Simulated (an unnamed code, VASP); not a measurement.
## EuO in VASP and in the unnamed code

Contents of INCAR:

```
SYSTEM = EuO
  PREC = Accurate
  ENCUT = 600
  EDIFF = 1E-6
  ISMEAR = 0
  SIGMA = 0.05
  LREAL = .FALSE.
  LASPH = .TRUE.
  NELM = 200
  ALGO = Normal
  ISIF = 2
  LWAVE = .FALSE.
  LCHARG = .FALSE.
  GGA = PE
  NBANDS = 18
  GGA_COMPAT = .FALSE.
  LMAXMIX = 6
```

The input KPOINTS:

```
regular mesh
0
G
  12 12 12
  0 0 0
```

File POSCAR:

```
EuO
1.0
    0.0000000000      2.5302957962      2.5302957962
    2.5302957962      0.0000000000      2.5302957962
    2.5302957962      2.5302957962      0.0000000000
Eu O
1 1
Direct
    0.0000000000      0.0000000000      0.0000000000
    0.5000000000      0.5000000000      0.5000000000
```

Input for the unnamed code:

```yaml
crystal:
  lattice:
    - [0.0, 2.5302957962, 2.5302957962]
    - [2.5302957962, 0.0, 2.5302957962]
    - [2.5302957962, 2.5302957962, 0.0]
  atoms:
    - { symbol: Eu, position: [0.0, 0.0, 0.0] }
    - { symbol: O, position: [0.5, 0.5, 0.5] }
basis:
  ecutwfc: 420
  ecutrho_ratio: 4
kpoints:
  mp_grid: { grid: [12, 12, 12] }
hamiltonian:
  xc: pbe
scf:
  occupations: { method: gaussian, width: 0.05 }
output:
  forces: true
  stress: true
  eigenvalues: true
```

Alike in both runs: task single point; functional PBE; k mesh 12 × 12 × 12; occupations gaussian, width 0.05 eV; no spin polarisation.

|  | VASP | unnamed code |
| --- | --- | --- |
| version | VASP 6.6.1 | unnamed code |
| potentials or method | VASP PAW PBE potentials, release 64 (Eu, O) | scalar-relativistic, plane waves, PAW |
| plane-wave cutoff (eV) | 600 | 420 |
| valence electrons in the cell | 23 | 23 |

```tsv
	VASP	unnamed code	unnamed code less VASP
gap on the k mesh at the Fermi level (eV)	none	none	-
pressure (GPa)	-13.3	-13.4	-0.03
```

A gap of «none» marks a metal or a gap that the smearing closes.

Spin-orbit coupling is off throughout.

Time and hardware:

|  | VASP | unnamed code |
| --- | --- | --- |
| wall time | not given | 8 s |
| run on | 1 core | 2 threads |
| processor | Intel Xeon 6975P-C (Granite Rapids) | Intel Xeon at 2.5 GHz (Skylake/Cascade Lake) |
| launch command | `mpirun -np 1 vasp_std > vasp.out` | `dft run input.yaml --threads 2 --pin off --max-ram 5120MiB --backend cpu --events-out ev --progress --plain --runs-dir out` |

Each time is that of a single run on a shared host, so it is rough. A run may also have computed things that aren't shown. The unnamed code was a development build. These times show the scale of the cost.
